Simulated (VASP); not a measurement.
# SnO in VASP: single point with PBE+D3(BJ)

Aim: the single point of SnO with PBE+D3(BJ).

Program: VASP 6.6.1. These are calculated values, not measurements. Logs are shortened: lines on timing, memory, paths and dates and some standing lists are left out, and cuts for length are marked.

## Step 1: The cell of the first run

The cell holds a slab with vacuum, 8 atoms: a = 3.820 Å, b = 3.820 Å, c = 22.226 Å, α = 90.00°, β = 90.00°, γ = 90.00°.

## Step 2: Single point, PBE+D3(BJ) (layers slid over each other)

Input file INCAR:

```
SYSTEM = SnO
PREC     = Accurate       ! precision mode
ENCUT    = 520            ! plane-wave cutoff, eV
EDIFF    = 1E-6           ! SCF threshold, eV
ISMEAR   = 0              ! smearing method
SIGMA    = 0.05           ! smearing width, eV
LREAL    = .FALSE.        ! projectors in reciprocal space
LASPH    = .TRUE.         ! aspherical terms in the spheres
NELM     = 120            ! most SCF steps
ALGO     = Normal         ! electronic algorithm
ISIF     = 2              ! what is computed and relaxed
LWAVE    = .FALSE.        ! write WAVECAR
LCHARG   = .FALSE.        ! write CHGCAR
LDIPOL   = .TRUE.       
IDIPOL   = 3            
DIPOL    = 0.5 0.5 0.394
GGA      = PE             ! functional
IVDW     = 12             ! dispersion correction
NBANDS   = 50             ! bands
GGA_COMPAT= .FALSE.      
NELMDL   = -8
```

Input file KPOINTS:

```
Automatic mesh
0
G
  7 7 1
  0 0 0
```

Input file POSCAR:

```
SnO
1.0
    3.8201708766      0.0000000000      0.0000000000
    0.0000000000      3.8201708766      0.0000000000
    0.0000000000      0.0000000000     22.2260720666
Sn O
4 4
Direct
    0.5000000000      0.0000000000      0.2024649244
    0.0000000000      0.5000000000      0.3087831270
    0.5000000000      1.0000000000      0.4797535076
    1.0000000000      0.5000000000      0.5860717102
    0.0000000000      0.0000000000      0.2556240257
    0.5000000000      0.5000000000      0.2556240257
    1.0000000000      1.0000000000      0.5329126089
    0.5000000000      0.5000000000      0.5329126089
```

Potentials or basis: VASP PAW PBE potentials, release 64 (Sn_d, O).

Command:

```bash
> cat potpaw_PBE.64/Sn_d/POTCAR potpaw_PBE.64/O/POTCAR > POTCAR
> mpirun -np 1 vasp_std > vasp.out
```

OUTCAR:

```text
SYSTEM = SnO
   PREC = Accurate
   ENCUT = 520
   EDIFF = 1E-6
   ISMEAR = 0
   LREAL = .FALSE.
   LASPH = .TRUE.
   NELM = 120
   ISIF = 2
   GGA = PE
   IVDW = 12
   NELMDL = -8
 IVDW          = 12

 ion  position               nearest neighbor table
   1  0.500  0.000  0.202-   5 2.25   6 2.25   6 2.25   5 2.25   2 3.59   2 3.59   2 3.59   2 3.59

   2  0.000  0.500  0.309-   5 2.25   6 2.25   5 2.25   6 2.25   1 3.59   1 3.59   1 3.59   1 3.59

   3  0.500  0.000  0.480-   7 2.25   8 2.25   8 2.25   7 2.25   4 3.59   4 3.59   4 3.59   4 3.59

   4  0.000  0.500  0.586-   7 2.25   8 2.25   7 2.25   8 2.25   3 3.59   3 3.59   3 3.59   3 3.59

   5  0.000  0.000  0.256-   2 2.25   2 2.25   1 2.25   1 2.25
   6  0.500  0.500  0.256-   2 2.25   2 2.25   1 2.25   1 2.25
   7  0.000  0.000  0.533-   3 2.25   3 2.25   4 2.25   4 2.25
   8  0.500  0.500  0.533-   3 2.25   3 2.25   4 2.25   4 2.25

  LATTYP: Found a simple tetragonal cell.
 ALAT       =     3.8201708766
 C/A-ratio  =     5.8180832179

  Lattice vectors:

 A1 = (   3.8201708766,   0.0000000000,   0.0000000000)
 A2 = (   0.0000000000,   3.8201708766,   0.0000000000)
 A3 = (   0.0000000000,   0.0000000000,  22.2260720666)

Analysis of symmetry for initial positions (statically):
=====================================================================
 Subroutine PRICEL returns:
 Original cell was already a primitive cell.

 Routine SETGRP: Setting up the symmetry group for a
 simple tetragonal supercell.

 Subroutine GETGRP returns: Found 16 space group operations
 (whereof  4 operations were pure point group operations)
 out of a pool of 16 trial point group operations.

The static configuration has the point symmetry C_2v.
 The point group associated with its full space group is D_4h.

Analysis of symmetry for dynamics (positions and initial velocities):
=====================================================================
 Subroutine PRICEL returns:
 Original cell was already a primitive cell.

 Routine SETGRP: Setting up the symmetry group for a
 simple tetragonal supercell.

 Subroutine GETGRP returns: Found 16 space group operations
 (whereof  4 operations were pure point group operations)
 out of a pool of 16 trial point group operations.

The dynamic configuration has the point symmetry C_2v.
 The point group associated with its full space group is D_4h.

 Subroutine INISYM returns: Found 16 space group operations
 (whereof  4 operations are pure point group operations),
 and found     1 'primitive' translations

----------------------------------------------------------------------------------------

                                     Primitive cell

  volume of cell :     324.3608

  direct lattice vectors                    reciprocal lattice vectors
     3.820170877  0.000000000  0.000000000     0.261768395  0.000000000  0.000000000
     0.000000000  3.820170877  0.000000000     0.000000000  0.261768395  0.000000000
     0.000000000  0.000000000 22.226072067     0.000000000  0.000000000  0.044992205

  length of vectors
     3.820170877  3.820170877 22.226072067     0.261768395  0.261768395  0.044992205

  position of ions in fractional coordinates (direct lattice)
     0.500000000  0.000000000  0.202464924
     0.000000000  0.500000000  0.308783127
     0.500000000  0.000000000  0.479753508
     0.000000000  0.500000000  0.586071710
     0.000000000  0.000000000  0.255624026
     0.500000000  0.500000000  0.255624026
     0.000000000  0.000000000  0.532912609
     0.500000000  0.500000000  0.532912609

  ion indices of the primitive-cell ions
   primitive index   ion index
                 1           1
                 2           2
                 3           3
                 4           4
                 5           5
                 6           6
                 7           7
                 8           8

----------------------------------------------------------------------------------------

 KPOINTS: Automatic mesh

Automatic generation of k-mesh.
 Grid dimensions read from file:
 generate k-points for:    7    7    1

 Generating k-lattice:

  Cartesian coordinates                     Fractional coordinates (reciprocal lattice)
     0.037395485  0.000000000  0.000000000     0.142857143  0.000000000  0.000000000
     0.000000000  0.037395485  0.000000000     0.000000000  0.142857143  0.000000000
     0.000000000  0.000000000  0.044992205     0.000000000  0.000000000  1.000000000

  Length of vectors
     0.037395485  0.037395485  0.044992205

  Shift w.r.t. Gamma in fractional coordinates (k-lattice)
     0.000000000  0.000000000  0.000000000

 Subroutine IBZKPT returns following result:
 ===========================================

 Found     10 irreducible k-points:

 Following reciprocal coordinates:
            Coordinates               Weight
  0.000000  0.000000  0.000000      1.000000
  0.142857  0.000000  0.000000      4.000000
  0.285714  0.000000  0.000000      4.000000
  0.428571  0.000000  0.000000      4.000000
  0.142857  0.142857  0.000000      4.000000
  0.285714  0.142857  0.000000      8.000000
  0.428571  0.142857  0.000000      8.000000
  0.285714  0.285714  0.000000      4.000000
  0.428571  0.285714  0.000000      8.000000
  0.428571  0.428571  0.000000      4.000000
   k-points           NKPTS =     10   k-points in BZ     NKDIM =     10   number of bands    NBANDS=     50
   number of dos      NEDOS =    301   number of ions     NIONS =      8
   total plane-waves  NPLWV = 131712
   dimension x,y,z NGX =    28 NGY =   28 NGZ =  168
   dimension x,y,z NGXF=    56 NGYF=   56 NGZF=  336
   ions per type =               4   4
   NGX,Y,Z   is equivalent  to a cutoff of  12.19, 12.19, 12.57 a.u.
   NGXF,Y,Z  is equivalent  to a cutoff of  24.37, 24.37, 25.13 a.u.
 SYSTEM =  SnO
   PREC   = accura    normal or accurate (medium, high low for compatibility)
   ISTART =      0    job   : 0-new  1-cont  2-samecut
   ICHARG =      2    charge: 1-file 2-atom 10-const
   ISPIN  =      1    spin polarized calculation?
   LNONCOLLINEAR =      F non collinear calculations
   LSORBIT =      F    spin-orbit coupling
   LASPH  =      T    aspherical Exc in radial PAW
   ENCUT  =  520.0 eV  38.22 Ry    6.18 a.u.   7.10  7.10 41.33*2*pi/ulx,y,z
   NELM   =    120;   NELMIN=  2; NELMDL= -8     # of ELM steps
   EDIFF  = 0.1E-05   stopping-criterion for ELM
   LREAL  =      F    real-space projection
   EDIFFG = 0.1E-04   stopping-criterion for IOM
   NSW    =      0    number of steps for IOM
   IBRION =     -1    ionic relax: 0-MD 1-quasi-New 2-CG
   NFREE  =      0    steps in history (QN), initial steepest desc. (CG)
   ISIF   =      2    stress and relaxation
   ISYM   =      2    0-nonsym 1-usesym 2-fastsym
   POTIM  = 0.5000    time-step for ionic-motion
   TEBEG  =    0.0;   TEEND  =   0.0 temperature during run
   PSTRESS=    0.0 pullay stress
   NELECT =      80.0000    total number of electrons
   NUPDOWN=      -1.0000    fix difference up-down
   EMIN   =  10.00;   EMAX   =-10.00  energy-range for DOS
   EFERMI =   0.00;   METHOD = LEGACY
   ISMEAR =     0;   SIGMA  =   0.05  broadening in eV -4-tet -1-fermi 0-gaus
   EFERMI_NEDOS =   21; number of points for ismear=-14 and -15
   IALGO  =     38    algorithm
   IMIX   =      4    mixing-type and parameters
     AMIX     =   0.40;   BMIX     =  1.00
     AMIX_MAG =   1.60;   BMIX_MAG =  1.00
  volume/ion in A,a.u.               =      40.55       273.61
  Fermi-wavevector in a.u.,A,eV,Ry     =   1.026665  1.940115 14.341097  1.054041
  Thomas-Fermi vector in A             =   2.160570
   LORBIT       =      0    0 simple, 1 ext, 2 COOP (PROOUT), +10 PAW based schemes
   GGA     = PE    functional components
   LHFCALC =     F    Hartree Fock is set to
   AEXX    =    0.0000 exact exchange contribution
   IVDW    =    12    specifies the selected vdW correction
   LEPSILON=     F    determine dielectric tensor
   LRPA    =     F    only Hartree local field effects (RPA)
 non-spin polarized calculation
 Gauss-broadening in eV      SIGMA  =   0.05
  energy-cutoff  :      520.00
  volume of cell :      324.36
 maximum number of plane-waves:      8769
   NGX = 15   NGY = 15   NGZ = 83

 dipolmoment           0.000000      0.000000      0.000212 electrons x Angstroem

 number of electron      79.9999971 magnetization

 dipolmoment           0.000000      0.000000     -0.000002 electrons x Angstroem

 Free energy of the ion-electron system (eV)
  ---------------------------------------------------
  ext. energy  EPLUGINS =         0.00000000
  ---------------------------------------------------
  free energy    TOTEN  =       -45.22077380 eV

  energy without entropy =      -45.22077380  energy(sigma->0) =      -45.22077380

 E-fermi :   0.1541     XC(G=0):  -5.2853

 val. band max:       -0.1460530012   @ k =   0.1429   0.0000   0.0000
 cond. band min:       2.3203621472   @ k =   0.4286   0.4286   0.0000
 fundamental gap:      2.4664151484
 Fermi energy:         0.1540871552

 k-point     1 :       0.0000    0.0000    0.0000
  band No.  band energies     occupation
      1     -21.0707      2.00000
      2     -21.0704      2.00000
      3     -20.7105      2.00000
      4     -20.7102      2.00000
      5     -20.6727      2.00000
      6     -20.6727      2.00000
[... 42 lines left out ...]
     49       5.2740      0.00000
     50       5.2740      0.00000

 k-point     2 :       0.1429    0.0000    0.0000
  band No.  band energies     occupation
      1     -21.0617      2.00000
      2     -21.0615      2.00000
      3     -20.7111      2.00000
      4     -20.7108      2.00000
      5     -20.6743      2.00000
      6     -20.6737      2.00000
[... 42 lines left out ...]
     49       5.4179      0.00000
     50       5.4470      0.00000

 k-point     3 :       0.2857    0.0000    0.0000
  band No.  band energies     occupation
      1     -21.0366      2.00000
      2     -21.0366      2.00000
      3     -20.8072      2.00000
      4     -20.8066      2.00000
      5     -20.6784      2.00000
      6     -20.6783      2.00000
[... 42 lines left out ...]
     49       5.6052      0.00000
     50       5.6614      0.00000

 k-point     4 :       0.4286    0.0000    0.0000
  band No.  band energies     occupation
      1     -20.9928      2.00000
      2     -20.9926      2.00000
      3     -20.9180      2.00000
      4     -20.9176      2.00000
      5     -20.6817      2.00000
      6     -20.6812      2.00000
[... 257 lines left out ...]
 k-point     9 :       0.4286    0.2857    0.0000
  band No.  band energies     occupation
      1     -21.0057      2.00000
      2     -21.0051      2.00000
      3     -20.9635      2.00000
      4     -20.9630      2.00000
      5     -20.6756      2.00000
      6     -20.6754      2.00000
[... 42 lines left out ...]
     49       5.8310      0.00000
     50       6.0860      0.00000

 k-point    10 :       0.4286    0.4286    0.0000
  band No.  band energies     occupation
      1     -21.0116      2.00000
      2     -21.0107      2.00000
      3     -20.9977      2.00000
      4     -20.9967      2.00000
      5     -20.6777      2.00000
      6     -20.6777      2.00000
[... 42 lines left out ...]
     49       5.8104      0.00000
     50       6.0868      0.00000

------------------------ aborting loop because EDIFF is reached ----------------------------------------

 vacuum level on the upper side and lower side of the slab       (xc-potential included)        -0.147        -0.146

 Edisp (eV)   -1.27741

 E8    (eV) :    -0.5660

  FORCE on cell =-STRESS in cart. coord.  units (eV):
  Direction    XX          YY          ZZ          XY          YZ          ZX
  --------------------------------------------------------------------------------------
  -------------------------------------------------------------------------------------
  Total       0.09704     0.09704    -0.58374     0.00000     0.00000     0.00000
  in kB       0.47933     0.47933    -2.88337     0.00000     0.00000     0.00000
  external pressure =       -0.64 kB  Pullay stress =        0.00 kB

 VOLUME and BASIS-vectors are now :
 -----------------------------------------------------------------------------
  energy-cutoff  :      520.00
  volume of cell :      324.36
      direct lattice vectors                 reciprocal lattice vectors
     3.820170877  0.000000000  0.000000000     0.261768395  0.000000000  0.000000000
     0.000000000  3.820170877  0.000000000     0.000000000  0.261768395  0.000000000
     0.000000000  0.000000000 22.226072067     0.000000000  0.000000000  0.044992205

 POSITION                                       TOTAL-FORCE (eV/Angst)
 -----------------------------------------------------------------------------------
      1.91009      0.00000      4.50000        -0.000000     -0.000000     -0.069054
      0.00000      1.91009      6.86304        -0.000000     -0.000000      0.200952
      1.91009      0.00000     10.66304         0.000000     -0.000000     -0.200952
      0.00000      1.91009     13.02607         0.000000     -0.000000      0.069054
      0.00000      0.00000      5.68152        -0.000000      0.000000      0.020729
      1.91009      1.91009      5.68152        -0.000000      0.000000      0.020729
      0.00000      0.00000     11.84455        -0.000000      0.000000     -0.020729
      1.91009      1.91009     11.84455        -0.000000      0.000000     -0.020729
 -----------------------------------------------------------------------------------
    total drift:                                0.000000      0.000000     -0.000120

  FREE ENERGIE OF THE ION-ELECTRON SYSTEM (eV)
  ---------------------------------------------------
  free  energy   TOTEN  =       -46.4981837973 eV

  energy  without entropy=      -46.4981837973  energy(sigma->0) =      -46.49818380

 vacuum level on the upper side and lower side of the slab         4.782         4.783
```

Run time: 7.2 min. Hardware: 1 thread of Oxide Virtual Turin-like, shared host; peak memory 0.37 GiB.

What came out:

```yaml
Free_energy: -46.4982 eV
Largest_force: 0.201 eV/Å
Band_gap_on_the_k_mesh: 2.47 eV (least direct gap 2.52 eV)
Dispersion_energy_per_atom: -0.160 eV
```

Forces in eV/Å, atoms in the order of the input:
```
Sn   0.000  0.000 -0.069
Sn   0.000  0.000  0.201
Sn   0.000  0.000 -0.201
Sn   0.000  0.000  0.069
O    0.000  0.000  0.021
O    0.000  0.000  0.021
O    0.000  0.000 -0.021
O    0.000  0.000 -0.021
```

Levels at points of the mesh, in eV from the valence-band top:
```
           k point  band 37  band 38  band 39  band 40  band 41  band 42  band 43  band 44
(0.00, 0.00, 0.00)    -2.01    -2.01    -0.71    -0.02     2.50     2.79     2.81     3.95
```

Caveat: the cell differs from its parent crystal (layers slid over each other); spin-orbit coupling is left out, which moves the levels of the heavy elements.
